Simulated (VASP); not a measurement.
# N2 in VASP: single point with LDA

Aim: the single point of N2 with LDA.

All numbers are computed with VASP 6.6.1; they aren't measurements. Logs are shortened: lines on timing, memory, paths and dates and some standing lists are left out, and cuts for length are marked.

## (1) The cell of the first run

The cell holds a molecule in a box, 2 atoms: a = 9.000 Å, b = 9.500 Å, c = 10.000 Å, α = 90.00°, β = 90.00°, γ = 90.00°.

## (2) Single point, LDA

INCAR

```
PREC = Accurate ; ENCUT = 520
EDIFF = 1E-6 ; ISMEAR = -1
SIGMA = 0.02 ; LREAL = F
LASPH = T ; NELM = 120
ALGO = Normal ; ISIF = 2
LWAVE = F ; LCHARG = F
NBANDS = 12 ; GGA_COMPAT = F
NELMDL = -8
```

KPOINTS

```
regular mesh
0
Gamma
  1 1 1
```

POSCAR

```
N
1.0
    9.0000000000      0.0000000000      0.0000000000
    0.0000000000      9.5000000000      0.0000000000
    0.0000000000      0.0000000000     10.0000000000
N
2
Direct
    0.5000000000      0.5000000000      0.4453378575
    0.5000000000      0.5000000000      0.5546621425
```

Potentials or basis: VASP PAW LDA potentials, release 64 (N).

Started as:

```console
> cat potpaw_LDA.64/N/POTCAR > POTCAR
> mpirun -np 1 vasp_gam > vasp.out
```

OUTCAR:

```text
PREC = Accurate
   ENCUT = 520
   EDIFF = 1E-6
   ISMEAR = -1
   LREAL = F
   LASPH = T
   NELM = 120
   ISIF = 2
   NELMDL = -8

 ion  position               nearest neighbor table
   1  0.500  0.500  0.445-   2 1.09
   2  0.500  0.500  0.555-   1 1.09

  LATTYP: Found a simple orthorhombic cell.
 ALAT       =     9.0000000000
 B/A-ratio  =     1.0555555556
 C/A-ratio  =     1.1111111111

  Lattice vectors:

 A1 = (   9.0000000000,   0.0000000000,   0.0000000000)
 A2 = (   0.0000000000,   9.5000000000,   0.0000000000)
 A3 = (   0.0000000000,   0.0000000000,  10.0000000000)

Analysis of symmetry for initial positions (statically):
=====================================================================
 Subroutine PRICEL returns:
 Original cell was already a primitive cell.

 Routine SETGRP: Setting up the symmetry group for a
 simple orthorhombic supercell.

 Subroutine GETGRP returns: Found  8 space group operations
 (whereof  8 operations were pure point group operations)
 out of a pool of  8 trial point group operations.

The static configuration has the point symmetry D_2h.

Analysis of symmetry for dynamics (positions and initial velocities):
=====================================================================
 Subroutine PRICEL returns:
 Original cell was already a primitive cell.

 Routine SETGRP: Setting up the symmetry group for a
 simple orthorhombic supercell.

 Subroutine GETGRP returns: Found  8 space group operations
 (whereof  8 operations were pure point group operations)
 out of a pool of  8 trial point group operations.

The dynamic configuration has the point symmetry D_2h.

 Subroutine INISYM returns: Found  8 space group operations
 (whereof  8 operations are pure point group operations),
 and found     1 'primitive' translations

----------------------------------------------------------------------------------------

                                     Primitive cell

  volume of cell :     855.0000

  direct lattice vectors                    reciprocal lattice vectors
     9.000000000  0.000000000  0.000000000     0.111111111  0.000000000  0.000000000
     0.000000000  9.500000000  0.000000000     0.000000000  0.105263158  0.000000000
     0.000000000  0.000000000 10.000000000     0.000000000  0.000000000  0.100000000

  length of vectors
     9.000000000  9.500000000 10.000000000     0.111111111  0.105263158  0.100000000

  position of ions in fractional coordinates (direct lattice)
     0.500000000  0.500000000  0.445337858
     0.500000000  0.500000000  0.554662142

  ion indices of the primitive-cell ions
   primitive index   ion index
                 1           1
                 2           2

----------------------------------------------------------------------------------------

 KPOINTS: regular mesh

Automatic generation of k-mesh.
 Grid dimensions read from file:
 generate k-points for:    1    1    1

 Generating k-lattice:

  Cartesian coordinates                     Fractional coordinates (reciprocal lattice)
     0.111111111  0.000000000  0.000000000     1.000000000  0.000000000  0.000000000
     0.000000000  0.105263158  0.000000000     0.000000000  1.000000000  0.000000000
     0.000000000  0.000000000  0.100000000     0.000000000  0.000000000  1.000000000

  Length of vectors
     0.111111111  0.105263158  0.100000000

  Shift w.r.t. Gamma in fractional coordinates (k-lattice)
     0.000000000  0.000000000  0.000000000

 Subroutine IBZKPT returns following result:
 ===========================================

 Found      1 irreducible k-points:

 Following reciprocal coordinates:
            Coordinates               Weight
  0.000000  0.000000  0.000000      1.000000
   k-points           NKPTS =      1   k-points in BZ     NKDIM =      1   number of bands    NBANDS=     12
   number of dos      NEDOS =    301   number of ions     NIONS =      2
   total plane-waves  NPLWV = 403200
   dimension x,y,z NGX =    70 NGY =   72 NGZ =   80
   dimension x,y,z NGXF=   140 NGYF=  144 NGZF=  160
   ions per type =               2
   NGX,Y,Z   is equivalent  to a cutoff of  12.93, 12.60, 13.30 a.u.
   NGXF,Y,Z  is equivalent  to a cutoff of  25.86, 25.20, 26.60 a.u.
 SYSTEM =  unknown system
   PREC   = accura    normal or accurate (medium, high low for compatibility)
   ISTART =      0    job   : 0-new  1-cont  2-samecut
   ICHARG =      2    charge: 1-file 2-atom 10-const
   ISPIN  =      1    spin polarized calculation?
   LNONCOLLINEAR =      F non collinear calculations
   LSORBIT =      F    spin-orbit coupling
   LASPH  =      T    aspherical Exc in radial PAW
   ENCUT  =  520.0 eV  38.22 Ry    6.18 a.u.  16.73 17.66 18.59*2*pi/ulx,y,z
   NELM   =    120;   NELMIN=  2; NELMDL= -8     # of ELM steps
   EDIFF  = 0.1E-05   stopping-criterion for ELM
   LREAL  =      F    real-space projection
   EDIFFG = 0.1E-04   stopping-criterion for IOM
   NSW    =      0    number of steps for IOM
   IBRION =     -1    ionic relax: 0-MD 1-quasi-New 2-CG
   NFREE  =      0    steps in history (QN), initial steepest desc. (CG)
   ISIF   =      2    stress and relaxation
   ISYM   =      2    0-nonsym 1-usesym 2-fastsym
   POTIM  = 0.5000    time-step for ionic-motion
   TEBEG  =    0.0;   TEEND  =   0.0 temperature during run
   PSTRESS=    0.0 pullay stress
   NELECT =      10.0000    total number of electrons
   NUPDOWN=      -1.0000    fix difference up-down
   EMIN   =  10.00;   EMAX   =-10.00  energy-range for DOS
   EFERMI =   0.00;   METHOD = LEGACY
   ISMEAR =    -1;   SIGMA  =   0.02  broadening in eV -4-tet -1-fermi 0-gaus
   EFERMI_NEDOS =   21; number of points for ismear=-14 and -15
   IALGO  =     38    algorithm
   IMIX   =      4    mixing-type and parameters
     AMIX     =   0.40;   BMIX     =  1.00
     AMIX_MAG =   1.60;   BMIX_MAG =  1.00
  volume/ion in A,a.u.               =     427.50      2884.91
  Fermi-wavevector in a.u.,A,eV,Ry     =   0.371609  0.702239  1.878872  0.138093
  Thomas-Fermi vector in A             =   1.299861
   LORBIT       =      0    0 simple, 1 ext, 2 COOP (PROOUT), +10 PAW based schemes
   GGA     = CA    functional components
   LHFCALC =     F    Hartree Fock is set to
   AEXX    =    0.0000 exact exchange contribution
   IVDW    =     0    specifies the selected vdW correction
   LEPSILON=     F    determine dielectric tensor
   LRPA    =     F    only Hartree local field effects (RPA)
 non-spin polarized calculation
  energy-cutoff  :      520.00
  volume of cell :      855.00
 maximum number of plane-waves:     11510
 NGX is ok and might be reduce to    70

 number of electron      10.0000000 magnetization

 Free energy of the ion-electron system (eV)
  ---------------------------------------------------
  ext. energy  EPLUGINS =         0.00000000
  ---------------------------------------------------
  free energy    TOTEN  =       -17.48255185 eV

  energy without entropy =      -17.48255185  energy(sigma->0) =      -17.48255185

 E-fermi :  -9.6495     XC(G=0):  -0.6589

 val. band max:      -10.1964664917   @ k =   0.0000   0.0000   0.0000
 cond. band min:      -1.9888693010   @ k =   0.0000   0.0000   0.0000
 fundamental gap:      8.2075971908
 Fermi energy:        -9.6494912272

 k-point     1 :       0.0000    0.0000    0.0000
  band No.  band energies     occupation
      1     -28.3416      2.00000
      2     -13.1775      2.00000
      3     -11.7875      2.00000
      4     -11.7875      2.00000
      5     -10.1965      2.00000
      6      -1.9889      0.00000
      7      -1.9885      0.00000
      8      -0.1423      0.00000
      9       1.2614      0.00000
     10       1.3194      0.00000
     11       1.3224      0.00000
     12       1.5790      0.00000

------------------------ aborting loop because EDIFF is reached ----------------------------------------

  FORCE on cell =-STRESS in cart. coord.  units (eV):
  Direction    XX          YY          ZZ          XY          YZ          ZX
  --------------------------------------------------------------------------------------
  -------------------------------------------------------------------------------------
  Total       -0.0365153     -0.0354589      1.6471279     -0.0000000      0.0000000      0.0000000
  in kB       -0.0684257     -0.0664461      3.0865391     -0.0000000      0.0000000      0.0000000
  external PRESSURE =       0.9838891 kB  Pullay stress =       0.0000000 kB

 VOLUME and BASIS-vectors are now :
 -----------------------------------------------------------------------------
  energy-cutoff  :      520.00
  volume of cell :      855.00
      direct lattice vectors                 reciprocal lattice vectors
     9.000000000  0.000000000  0.000000000     0.111111111  0.000000000  0.000000000
     0.000000000  9.500000000  0.000000000     0.000000000  0.105263158  0.000000000
     0.000000000  0.000000000 10.000000000     0.000000000  0.000000000  0.100000000

 POSITION                                       TOTAL-FORCE (eV/Angst)
 -----------------------------------------------------------------------------------
      4.50000      4.75000      4.45338         0.000000      0.000000     -1.535291
      4.50000      4.75000      5.54662         0.000000      0.000000      1.535291
 -----------------------------------------------------------------------------------
    total drift:                                0.000000      0.000000      0.000000

  FREE ENERGIE OF THE ION-ELECTRON SYSTEM (eV)
  ---------------------------------------------------
  free  energy   TOTEN  =       -17.4825518452 eV

  energy  without entropy=      -17.4825518452  energy(sigma->0) =      -17.48255185
```

It took 44 s on 1 thread of Intel Xeon 8259CL, shared host; peak memory 0.49 GiB.

What came out:

| Quantity | Value |
| --- | --- |
| Free energy | -17.4826 eV |
| Largest force | 1.535 eV/Å |
| Gap between the frontier levels | 8.21 eV |

Forces on the atoms (eV/Å):
```
N    0.000  0.000 -1.535
N    0.000  0.000  1.535
```

Caveat: the standard files for N, O and F lose accuracy on very short bonds.
